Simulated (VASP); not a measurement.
# Ge (Fd-3m) in VASP: single point with HSE06

Aim: the single point of Ge with HSE06.

Everything below comes from runs of VASP 6.6.1. Logs are shortened: lines on timing, memory, paths and dates and some standing lists are left out, and cuts for length are marked.

### 1 The cell of the first run

Symmetry: Fd-3m, No. 227, cubic system. The conventional cell has a = 5.577 Å, b = 5.577 Å, c = 5.577 Å, α = 90.00°, β = 90.00°, γ = 90.00°. Ge (site symmetry -43m) has 4 Ge at 2.41 Å within 3.2 Å.

### 2 Single point, HSE06 (strain -1.7%)

POSCAR

```
Ge
1.0
    0.0000000000      2.7883629751      2.7883629751
    2.7883629751      0.0000000000      2.7883629751
    2.7883629751      2.7883629751      0.0000000000
Ge
2
Direct
    0.0000000000      0.0000000000      0.0000000000
    0.2500000000      0.2500000000      0.2500000000
```

INCAR.step1

```
SYSTEM = Ge
ALGO     = Normal         ! electronic algorithm
EDIFF    = 1E-5           ! SCF threshold, eV
ENCUT    = 520            ! plane-wave cutoff, eV
GGA      = PE             ! functional
ISIF     = 2              ! what is computed and relaxed
ISMEAR   = 0              ! smearing method
KPAR     = 4            
LASPH    = .TRUE.         ! aspherical terms in the spheres
LREAL    = .FALSE.        ! projectors in reciprocal space
LWAVE    = .TRUE.         ! write WAVECAR
NBANDS   = 21             ! bands
NELM     = 100            ! most SCF steps
PREC     = Accurate       ! precision mode
SIGMA    = 0.01           ! smearing width, eV
```

INCAR.step2

```
SYSTEM = Ge
ALGO     = Normal         ! electronic algorithm
EDIFF    = 1E-6           ! SCF threshold, eV
ENCUT    = 520            ! plane-wave cutoff, eV
GGA      = PE             ! functional
HFSCREEN = 0.2079         ! screening, 1/A
ISIF     = 2              ! what is computed and relaxed
ISMEAR   = 0              ! smearing method
ISTART   = 1            
KPAR     = 4            
LASPH    = .TRUE.         ! aspherical terms in the spheres
LCHARG   = .TRUE.         ! write CHGCAR
LHFCALC  = .TRUE.         ! exact exchange
LREAL    = .FALSE.        ! projectors in reciprocal space
LVHAR    = .TRUE.       
LWAVE    = .FALSE.        ! write WAVECAR
NBANDS   = 21             ! bands
NELM     = 100            ! most SCF steps
PREC     = Accurate       ! precision mode
PRECFOCK = Normal       
SIGMA    = 0.01           ! smearing width, eV
```

KPOINTS

```
k-points
0
G
  6 6 6
  0 0 0
```

Potentials or basis: VASP PAW PBE potentials, release 64 (Ge_d).

Launch:

```bash
$ cat potpaw_PBE.64/Ge_d/POTCAR > POTCAR
$ cp INCAR.step1 INCAR
$ mpirun -np 4 vasp_std > vasp.out
$ cp INCAR.step2 INCAR
$ mpirun -np 4 vasp_std > vasp.out
```

OUTCAR:

```text
SYSTEM = Ge
   EDIFF = 1E-6
   ENCUT = 520
   GGA = PE
   HFSCREEN = 0.2079
   ISIF = 2
   ISMEAR = 0
   ISTART = 1
   LASPH = .TRUE.
   LHFCALC = .TRUE.
   LREAL = .FALSE.
   NELM = 100
   PREC = Accurate
   PRECFOCK = Normal

 ion  position               nearest neighbor table
   1  0.000  0.000  0.000-   2 2.41   2 2.41   2 2.41   2 2.41
   2  0.250  0.250  0.250-   1 2.41   1 2.41   1 2.41   1 2.41

  LATTYP: Found a face centered cubic cell.
 ALAT       =     5.5767259502

  Lattice vectors:

 A1 = (   0.0000000000,   2.7883629751,   2.7883629751)
 A2 = (   2.7883629751,   0.0000000000,   2.7883629751)
 A3 = (   2.7883629751,   2.7883629751,   0.0000000000)

Analysis of symmetry for initial positions (statically):
=====================================================================
 Subroutine PRICEL returns:
 Original cell was already a primitive cell.

 Routine SETGRP: Setting up the symmetry group for a
 face centered cubic supercell.

 Subroutine GETGRP returns: Found 48 space group operations
 (whereof 24 operations were pure point group operations)
 out of a pool of 48 trial point group operations.

The static configuration has the point symmetry T_d .
 The point group associated with its full space group is O_h .

Analysis of symmetry for dynamics (positions and initial velocities):
=====================================================================
 Subroutine PRICEL returns:
 Original cell was already a primitive cell.

 Routine SETGRP: Setting up the symmetry group for a
 face centered cubic supercell.

 Subroutine GETGRP returns: Found 48 space group operations
 (whereof 24 operations were pure point group operations)
 out of a pool of 48 trial point group operations.

The dynamic configuration has the point symmetry T_d .
 The point group associated with its full space group is O_h .

 Subroutine INISYM returns: Found 48 space group operations
 (whereof 24 operations are pure point group operations),
 and found     1 'primitive' translations

----------------------------------------------------------------------------------------

                                     Primitive cell

[... 81 lines left out ...]
   EDIFF  = 0.1E-05   stopping-criterion for ELM
   LREAL  =      F    real-space projection
   EDIFFG = 0.1E-04   stopping-criterion for IOM
   NSW    =      0    number of steps for IOM
   IBRION =     -1    ionic relax: 0-MD 1-quasi-New 2-CG
   NFREE  =      0    steps in history (QN), initial steepest desc. (CG)
   ISIF   =      2    stress and relaxation
   ISYM   =      3    0-nonsym 1-usesym 2-fastsym
   POTIM  = 0.5000    time-step for ionic-motion
   TEBEG  =    0.0;   TEEND  =   0.0 temperature during run
   PSTRESS=    0.0 pullay stress
   NELECT =      28.0000    total number of electrons
   NUPDOWN=      -1.0000    fix difference up-down
   EMIN   =  10.00;   EMAX   =-10.00  energy-range for DOS
   EFERMI =   0.00;   METHOD = LEGACY
   ISMEAR =     0;   SIGMA  =   0.01  broadening in eV -4-tet -1-fermi 0-gaus
   EFERMI_NEDOS =   21; number of points for ismear=-14 and -15
   IALGO  =     38    algorithm
   IMIX   =      1    mixing-type and parameters
     AMIX     =   0.40;   BMIX     =  1.00
     AMIX_MAG =   1.60;   BMIX_MAG =  1.00
  volume/ion in A,a.u.               =      21.68       146.30
  Fermi-wavevector in a.u.,A,eV,Ry     =   1.415038  2.674035 27.243401  2.002333
  Thomas-Fermi vector in A             =   2.536518
   LORBIT       =      0    0 simple, 1 ext, 2 COOP (PROOUT), +10 PAW based schemes
   GGA     = PE    functional components
   LHFCALC =     T    Hartree Fock is set to
   PRECFOCK=normal    Normal, Fast or Accurate (Low or Medium for compatibility)
   ENCUT4O =  -1.0   cutoff for four orbital integrals eV
   NKREDX  =     1    reduce k-point grid by
   NKREDY  =     1    reduce k-point grid by
   NKREDZ  =     1    reduce k-point grid by
   AEXX    =    0.2500 exact exchange contribution
   HFSCREEN=    0.2079 screening length (either q_TF or 0.3 A-1)
   HFSCREENC=   0.2079 screening length for correlation (either q_TF or 0.3 A-1)
   ENCUTFOCK=  -1.0 apply spherical cutoff to Coloumb kernel
   IVDW    =     0    specifies the selected vdW correction
   LEPSILON=     F    determine dielectric tensor
   LRPA    =     F    only Hartree local field effects (RPA)
 non-spin polarized calculation
 Gauss-broadening in eV      SIGMA  =   0.01
  energy-cutoff  :      520.00
  volume of cell :       43.36
 maximum number of plane-waves:      1211
 NGX is ok and might be reduce to    30

 number of electron      28.0000018 magnetization

 Free energy of the ion-electron system (eV)
  ---------------------------------------------------
  ext. energy  EPLUGINS =         0.00000000
  ---------------------------------------------------
  free energy    TOTEN  =       -10.61793737 eV

  energy without entropy =      -10.61793737  energy(sigma->0) =      -10.61793737

 E-fermi :   5.1575     XC(G=0):  -8.3910

 val. band max:        5.1092540768   @ k =   0.0000   0.0000   0.0000
 cond. band min:       6.0872678888   @ k =   0.5000   0.0000   0.0000
 fundamental gap:      0.9780138120
 Fermi energy:         5.1574598245

 k-point     1 :       0.0000    0.0000    0.0000
  band No.  band energies     occupation
      1     -22.8996      2.00000
      2     -22.8996      2.00000
      3     -22.8996      2.00000
      4     -22.8588      2.00000
      5     -22.8588      2.00000
      6     -22.6264      2.00000
[... 373 lines left out ...]
     20      17.7058      0.00000
     21      19.5491      0.00000

------------------------ aborting loop because EDIFF is reached ----------------------------------------

  FORCE on cell =-STRESS in cart. coord.  units (eV):
  Direction    XX          YY          ZZ          XY          YZ          ZX
  --------------------------------------------------------------------------------------
  -------------------------------------------------------------------------------------
  Total        1.2799806      1.2799806      1.2799806      0.0000000      0.0000000      0.0000000
  in kB       47.2972691     47.2972691     47.2972691      0.0000000      0.0000000      0.0000000
  external PRESSURE =      47.2972691 kB  Pullay stress =       0.0000000 kB

 VOLUME and BASIS-vectors are now :
 -----------------------------------------------------------------------------
  energy-cutoff  :      520.00
  volume of cell :       43.36
      direct lattice vectors                 reciprocal lattice vectors
     0.000000000  2.788362975  2.788362975    -0.179316683  0.179316683  0.179316683
     2.788362975  0.000000000  2.788362975     0.179316683 -0.179316683  0.179316683
     2.788362975  2.788362975  0.000000000     0.179316683  0.179316683 -0.179316683

 POSITION                                       TOTAL-FORCE (eV/Angst)
 -----------------------------------------------------------------------------------
      0.00000      0.00000      0.00000         0.000000     -0.000000     -0.000000
      1.39418      1.39418      1.39418        -0.000000      0.000000      0.000000
 -----------------------------------------------------------------------------------
    total drift:                               -0.000001     -0.000001     -0.000001

  FREE ENERGIE OF THE ION-ELECTRON SYSTEM (eV)
  ---------------------------------------------------
  free  energy   TOTEN  =       -10.6179373694 eV

  energy  without entropy=      -10.6179373694  energy(sigma->0) =      -10.61793737
```

OUTCAR.step1:

```text
SYSTEM = Ge
   EDIFF = 1E-5
   ENCUT = 520
   GGA = PE
   ISIF = 2
   ISMEAR = 0
[... 598 lines left out ...]
      0.00000      0.00000      0.00000         0.000000      0.000000     -0.000000
      1.39418      1.39418      1.39418        -0.000000     -0.000000      0.000000
 -----------------------------------------------------------------------------------
    total drift:                                0.000000     -0.000000      0.000000

  FREE ENERGIE OF THE ION-ELECTRON SYSTEM (eV)
  ---------------------------------------------------
  free  energy   TOTEN  =        -8.9020511131 eV

  energy  without entropy=       -8.9020511131  energy(sigma->0) =       -8.90205111
```

Wall time 44 min (4 MPI ranks of Oxide Virtual Turin-like, shared host); peak memory 0.26 GiB.

Results:

```
Free energy            : -10.6179 eV
Pressure               : 4.7 GPa
Band gap on the k mesh : 0.98 eV (least direct gap 1.34 eV)
```

Caveat: the cell differs from its parent crystal (strain -1.7%); the cell stands under pressure; the PAW data sets were made with another functional, which shifts forces and pressure a little. A k mesh can miss the band edges.
